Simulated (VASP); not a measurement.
# CsAs2 (P-3m1) in VASP: a series of runs, part 2 of 2

VASP 6.6.1. The steps go on from the part before.

## 3. Single point, PBE

This run uses another cell than the first one, of 34.92 Å³/atom.

INCAR

```
ALGO     = Normal         # electronic algorithm
EDIFF    = 1E-6           # SCF threshold, eV
ENCUT    = 520            # plane-wave cutoff, eV
GGA      = PE             # functional
ISIF     = 2              # what is computed and relaxed
ISMEAR   = 0              # smearing method
LASPH    = T              # aspherical terms in the spheres
LCHARG   = F              # write CHGCAR
LREAL    = F              # projectors in reciprocal space
LWAVE    = F              # write WAVECAR
NBANDS   = 16             # bands
NELM     = 80             # most SCF steps
PREC     = Accurate       # precision mode
SIGMA    = 0.1            # smearing width, eV
```

KPOINTS

```
k-points
0
Gamma
  6 6 4
```

POSCAR

```
CsAs2
1.0
    4.2190345700      0.0000000000      0.0000000000
   -2.1095172800      3.6537911100      0.0000000000
    0.0000000000      0.0000000000      6.7960180000
Cs As
1 2
Direct
    0.0000000000      0.0000000000      0.5000000000
    0.6666666700      0.3333333300      0.2937074300
    0.3333333300      0.6666666700      0.7062925700
```

Potentials or basis: VASP PAW PBE potentials, release 64 (Cs_sv, As).

Command:

```sh
$ cat potpaw_PBE.64/Cs_sv/POTCAR potpaw_PBE.64/As/POTCAR > POTCAR
$ mpirun -np 1 vasp_std > vasp.out
```

OUTCAR:

```text
EDIFF = 1E-6
   ENCUT = 520
   GGA = PE
   ISIF = 2
   ISMEAR = 0
   LASPH = T
   LREAL = F
   NELM = 80
   PREC = Accurate

 ion  position               nearest neighbor table
   1  0.000  0.000  0.500-   2 2.81   3 2.81   3 2.81   2 2.81   2 2.81   3 2.81
   2  0.667  0.333  0.294-   1 2.81   1 2.81   1 2.81
   3  0.333  0.667  0.706-   1 2.81   1 2.81   1 2.81

  LATTYP: Found a hexagonal cell.
 ALAT       =     4.2190345700
[... 648 lines left out ...]

  FORCE on cell =-STRESS in cart. coord.  units (eV):
  Direction    XX          YY          ZZ          XY          YZ          ZX
  --------------------------------------------------------------------------------------
  -------------------------------------------------------------------------------------
  Total        7.8085053      7.8085052      4.1260931      0.0000000     -0.0000000      0.0000000
  in kB      119.4172788    119.4172783     63.1012970      0.0000002     -0.0000000      0.0000000
  external PRESSURE =     100.6452847 kB  Pullay stress =       0.0000000 kB

 VOLUME and BASIS-vectors are now :
 -----------------------------------------------------------------------------
  energy-cutoff  :      520.00
  volume of cell :      104.76
      direct lattice vectors                 reciprocal lattice vectors
     4.219034570  0.000000000  0.000000000     0.237021049  0.136844166  0.000000000
    -2.109517280  3.653791110  0.000000000     0.000000000  0.273688334  0.000000000
     0.000000000  0.000000000  6.796018000     0.000000000  0.000000000  0.147144990

 POSITION                                       TOTAL-FORCE (eV/Angst)
 -----------------------------------------------------------------------------------
      0.00000      0.00000      3.39801         0.000000      0.000000      0.000000
      2.10952      1.21793      1.99604        -0.000000      0.000000     -1.883603
     -0.00000      2.43586      4.79998        -0.000000     -0.000000      1.883603
 -----------------------------------------------------------------------------------
    total drift:                               -0.000000     -0.000000     -0.000000

  FREE ENERGIE OF THE ION-ELECTRON SYSTEM (eV)
  ---------------------------------------------------
  free  energy   TOTEN  =        -3.9978924799 eV

  energy  without entropy=       -3.9735804986  energy(sigma->0) =       -3.98573649
```

Wall time 30 s (1 thread of Intel Xeon Platinum 8488C (Sapphire Rapids), shared host); peak memory 0.23 GiB.

What came out:

```yaml
Free_energy: -3.9979 eV
Pressure: 10.1 GPa
Largest_force: 1.884 eV/Å
Band_gap_on_the_k_mesh: zero (an odd number of electrons rules out a gap without spin polarisation)
```

Forces in eV/Å, atoms in the order of the input:
```
Cs   0.000  0.000  0.000
As   0.000  0.000 -1.884
As   0.000  0.000  1.884
```

Caveat: the stress differs along the axes, from 6 to 12 GPa; spin-orbit coupling is left out, which moves the levels of the heavy elements; an odd number of electrons without spin polarisation forces a metal; a magnetic or distorted state may lie lower.

## 4. Relaxation of cell and atoms, PBE

This run uses another cell than the first one, of 34.92 Å³/atom.

INCAR

```
PREC = Accurate
ENCUT = 600
EDIFF = 1E-6
ISMEAR = 0
SIGMA = 0.1
LREAL = False
LASPH = True
NELM = 60
ALGO = Normal
ISIF = 3
LWAVE = False
LCHARG = False
GGA = PE
IBRION = 2
NSW = 90
EDIFFG = -0.04
```

KPOINTS

```
regular mesh
0
Gamma
  6 6 4
```

POSCAR is that of step 3.

Command:

```sh
$ cat potpaw_PBE.64/Cs_sv/POTCAR potpaw_PBE.64/As/POTCAR > POTCAR
$ mpirun -np 1 vasp_std > vasp.out
```

It took 17 min on 1 thread of Intel Xeon Platinum 8488C (Sapphire Rapids), shared host; peak memory 0.3 GiB.

It converged, with:

| Item | Value |
| --- | --- |
| Free energy | -10.8704 eV |
| Relaxed volume | 33.87 Å³/atom |
| Relaxed cell | a = 4.338 Å, b = 4.338 Å, c = 6.233 Å, α = 90.00°, β = 90.00°, γ = 120.00° |
| Space group after relaxing (to 0.1 Å) | P-3m1 (No. 164) |
| Pressure after relaxing | 0.1 GPa |
| Largest force after relaxing | 0.024 eV/Å |
| Band gap on the k mesh | zero (an odd number of electrons rules out a gap without spin polarisation) |

Forces on the atoms (eV/Å):
```
Cs   0.000  0.000  0.000
As   0.000  0.000  0.024
As   0.000  0.000 -0.024
```

Stress tensor (GPa, compression positive):
```
 0.14  0.00  0.00
 0.00  0.14  0.00
 0.00  0.00 -0.12
```

Final structure:
```
Cs As
1.0
     4.33839    0.00000    0.00000
    -2.16920    3.75716    0.00000
     0.00000    0.00000    6.23325
Cs As
1 2
Direct
  0.00000 0.00000 0.50000
  0.66667 0.33333 0.06793
  0.33333 0.66667 0.93207
```

Levels at points of the mesh, in eV from the Fermi level:
| k point | band 6 | band 7 | band 8 | band 9 | band 10 | band 11 | band 12 | band 13 |
| --- | --- | --- | --- | --- | --- | --- | --- | --- |
| (0.00, 0.00, 0.00) | -6.96 | -2.60 | -2.60 | -1.72 | -0.65 | 1.26 | 1.26 | 2.60 |
| (0.50, 0.00, 0.00) | -9.26 | -3.54 | -3.54 | -1.30 | -0.72 | 1.71 | 2.54 | 3.52 |
| (0.00, 0.00, 0.50) | -7.41 | -2.56 | -2.56 | -2.45 | 0.52 | 0.94 | 0.94 | 2.00 |
| (0.50, 0.00, 0.50) | -8.97 | -3.66 | -3.02 | -1.98 | -0.17 | 2.13 | 2.74 | 3.35 |

Caveat: spin-orbit coupling is left out, which moves the levels of the heavy elements; an odd number of electrons without spin polarisation forces a metal; a magnetic or distorted state may lie lower.

## 5. Relaxation of cell and atoms, PBE

INCAR

```
PREC = Accurate ; ENCUT = 600
EDIFF = 1E-6 ; ISMEAR = 0
SIGMA = 0.1 ; LREAL = F
LASPH = T ; NELM = 60
ALGO = Normal ; ISIF = 3
LWAVE = F ; LCHARG = F
GGA = PE ; IBRION = 2
NSW = 100 ; EDIFFG = -0.01
```

KPOINTS

```
regular mesh
0
Gamma
  12 12 8
```

POSCAR

```
CsAs2
1.0
    4.3546183635      0.0000000000      0.0000000000
   -2.1773091817      3.7712101265      0.0000000000
    0.0000000000      0.0000000000      6.1704925711
Cs As
1 2
Direct
    0.0000000000      0.0000000000      0.5000000000
    0.6666666667      0.3333333333      0.0674392730
    0.3333333333      0.6666666667      0.9325607270
```

Command:

```sh
$ cat potpaw_PBE.64/Cs_sv/POTCAR potpaw_PBE.64/As/POTCAR > POTCAR
$ mpirun -np 1 vasp_std > vasp.out
```

Wall time 28 min (1 thread of Intel Xeon Platinum 8488C (Sapphire Rapids), shared host); peak memory 0.43 GiB.

It converged, with:

```
Free energy                           : -11.0796 eV
Relaxed volume                        : 34.77 Å³/atom
Relaxed cell                          : a = 4.550 Å, b = 4.550 Å, c = 5.819 Å, α = 90.00°, β = 90.00°, γ = 120.00°
Space group after relaxing (to 0.1 Å) : P6/mmm (No. 191)
Energy gained by relaxing             : 68.6 meV/atom
Ionic steps                           : 32
Pressure after relaxing               : 0.0 GPa
Band gap on the k mesh                : zero (an odd number of electrons rules out a gap without spin polarisation)
```

Step by step:
```
step  energy change (eV)  largest force (eV/Å)  pressure (GPa)  volume (Å³)
   1              0.0000                0.0874            0.04       101.33
   2             -0.0010                0.0762            0.02       101.44
   3             -0.0035                0.0778           -0.04       101.77
   4             -0.0099                0.1723           -0.14       102.41
   5             -0.0311                0.2876           -0.41       103.64
   6             -0.0853                0.5862           -0.96       105.90
   7              0.0908                0.0030           -2.30       109.52
   8             -0.0798                0.5280           -1.27       106.62
   9             -0.0799                0.5259           -1.27       106.62
  10             -0.0803                0.5200           -1.28       106.65
  11             -0.0810                0.5087           -1.30       106.70
  12             -0.0820                0.4881           -1.33       106.80
  13             -0.0824                0.4529           -1.40       107.00
  14             -0.0840                0.4501           -1.38       106.95
  15             -0.0885                0.4415           -1.34       106.77
  16             -0.0972                0.4245           -1.24       106.43
  17             -0.1133                0.3909           -1.04       105.74
  18             -0.1404                0.3238           -0.62       104.38
  19             -0.1731                0.1967            0.29       101.68
  20             -0.1504                0.0077            2.45        96.39
  21             -0.1786                0.1274            0.92        99.99
  22             -0.1860                0.1100            0.77       100.64
  23             -0.2008                0.0613            0.34       102.58
  24             -0.2010                0.0198           -0.39       106.49
  25             -0.2056                0.0167           -0.06       104.57
  26             -0.2056                0.0186           -0.03       104.48
  27             -0.2056                0.0165           -0.02       104.44
  28             -0.2057                0.0105            0.01       104.31
  29             -0.2057                0.0013            0.09       104.05
  30             -0.2057                0.0062            0.04       104.22
  31             -0.2058                0.0040            0.03       104.25
  32             -0.2058                0.0003            0.00       104.31
```

Final structure:
```
CELL_PARAMETERS angstrom
4.54958 0.00000 0.00000
-2.27479 3.94005 0.00000
0.00000 0.00000 5.81913
ATOMIC_POSITIONS crystal
Cs 0.00000 0.00000 0.50000
As 0.66667 0.33333 0.99998
As 0.33333 0.66667 0.00002
```

Levels at points of the mesh, in eV from the Fermi level:
```csv
k point,band 5,band 6,band 7,band 8,band 9,band 10,band 11,band 12,band 13
"(0.00, 0.00, 0.00)",-8.78,-6.66,-3.00,-3.00,-2.51,1.12,1.34,1.34,2.04
"(0.50, 0.00, 0.00)",-8.93,-8.92,-3.79,-2.17,-1.91,-0.30,2.44,3.79,4.29
"(0.00, 0.00, 0.50)",-8.75,-6.65,-3.45,-2.96,-2.96,0.99,0.99,1.79,2.80
"(0.50, 0.00, 0.50)",-8.90,-8.70,-3.92,-1.60,-1.51,-1.06,3.68,3.99,4.16
```

Caveat: spin-orbit coupling is left out, which moves the levels of the heavy elements; an odd number of electrons without spin polarisation forces a metal; a magnetic or distorted state may lie lower.

## 6. The runs side by side

```csv
task,cell,k mesh,cutoff (eV),gap on the mesh (eV),pressure (GPa),relaxed volume (Å³/atom),largest force (eV/Å)
single point,"a = 4.355, b = 4.355, c = 6.170 Å, angles 90.0, 90.0, 120.0°, 3 atoms, atomic positions A",6 × 6 × 4,520,none,0.1,-,0.01
single point,"a = 4.219, b = 4.219, c = 6.796 Å, angles 90.0, 90.0, 120.0°, 3 atoms, atomic positions B",6 × 6 × 4,520,none,10.1,-,1.88
relaxation of cell and atoms,"relaxed from a = 4.219, b = 4.219, c = 6.796 Å, angles 90.0, 90.0, 120.0°, 3 atoms, atomic positions B",6 × 6 × 4,600,none,0.1,33.87,0.02
relaxation of cell and atoms,"relaxed from a = 4.355, b = 4.355, c = 6.170 Å, angles 90.0, 90.0, 120.0°, 3 atoms, atomic positions A",12 × 12 × 8,600,none,0.0,34.77,-
```

Alike in all rows: level PBE; potentials or basis VASP PAW PBE potentials, release 64 (Cs_sv, As); no spin polarisation; smearing gaussian 0.1 eV.

Caveats: spin-orbit coupling is left out, which moves the levels of the heavy elements; an odd number of electrons without spin polarisation forces a metal; a magnetic or distorted state may lie lower; the stress differs along the axes, from 6 to 12 GPa (at least some runs).

Total energies depend on the potentials used, so only differences within one code and one set of settings carry meaning.
